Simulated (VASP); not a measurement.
Set up this calculation in VASP 6.6.1, as the native input.

```
Task                   : relaxation of cell and atoms
Functional             : PBE
Potentials or basis    : VASP PAW PBE potentials, release 64 (Li_sv, As)
Cutoff                 : 600 eV
k mesh                 : 6 × 6 × 4
Occupations            : gaussian, width 0.1 eV
Spin                   : no spin polarisation
Dipole correction      : no
Further INCAR settings : ALGO = Fast; EDIFF = 1e-06; IBRION = 2; EDIFFG = -0.04; NSW = 90; ISIF = 3
```

The structure of LiAs5 lies in POSCAR:

```
LiAs5
1.0
    5.3522004500      0.0000000000      0.0000000000
   -2.6761002300      4.6351415600      0.0000000000
    0.0000000000      0.0000000000      6.3160106500
Li As
2 10
Direct
    0.0000000000      0.0000000000      0.0000000000
    0.0000000000      0.0000000000      0.5000000000
    0.2746158900      0.0000000000      0.2500000000
    0.0000000000      0.2746158900      0.2500000000
    0.7253841100      0.7253841100      0.2500000000
    0.7253841100      0.0000000000      0.7500000000
    0.0000000000      0.7253841100      0.7500000000
    0.2746158900      0.2746158900      0.7500000000
    0.3333333300      0.6666666700      0.0000000000
    0.6666666700      0.3333333300      0.5000000000
    0.6666666700      0.3333333300      0.0000000000
    0.3333333300      0.6666666700      0.5000000000
```

The cell was generated, and may not be a known phase.

These files were run (other wordings do the same):

INCAR

```
SYSTEM = LiAs5
PREC     = Accurate       ! precision mode
ENCUT    = 600            ! plane-wave cutoff, eV
EDIFF    = 1E-6           ! SCF threshold, eV
ISMEAR   = 0              ! smearing method
SIGMA    = 0.1            ! smearing width, eV
LREAL    = .FALSE.        ! projectors in reciprocal space
LASPH    = .TRUE.         ! aspherical terms in the spheres
NELM     = 80             ! most SCF steps
ALGO     = Fast           ! electronic algorithm
ISIF     = 3              ! what is computed and relaxed
LWAVE    = .FALSE.        ! write WAVECAR
LCHARG   = .FALSE.        ! write CHGCAR
GGA      = PE             ! functional
IBRION   = 2              ! ionic algorithm
NSW      = 90             ! ionic steps
EDIFFG   = -0.04          ! ionic threshold
```

KPOINTS

```
regular mesh
0
G
  6 6 4
  0 0 0
```

Potentials or basis: VASP PAW PBE potentials, release 64 (Li_sv, As).

Launch:

```bash
$ cat potpaw_PBE.64/Li_sv/POTCAR potpaw_PBE.64/As/POTCAR > POTCAR
$ mpirun -np 1 vasp_std > vasp.out
```

Results of the run:

| Item | Value |
| --- | --- |
| Relaxed volume | 19.76 Å³/atom |
| Relaxed cell | a = 6.454 Å, b = 6.454 Å, c = 6.573 Å, α = 90.00°, β = 90.00°, γ = 120.00° |
| Space group after relaxing (to 0.1 Å) | P6_3/mcm (No. 193) |
| Energy gained by relaxing | 972.7 meV/atom |
| Ionic steps | 14 |
| Pressure after relaxing | 0.0 GPa |
| Largest force after relaxing | 0.025 eV/Å |
| Band gap on the k mesh | zero (bands 28 and 29 overlap by 1.05 eV) |

Caveat: the cutoff is under 1.25 times the usual one of these potentials, so pressure, stress and relaxed cells hold a basis-set (Pulay) error; the volume moved by over 15 % at a fixed basis, so the end points are rough.

Wall time 57 min on 1 thread of Oxide Virtual Turin-like Processor, on a shared host, peak memory 0.38 GiB.
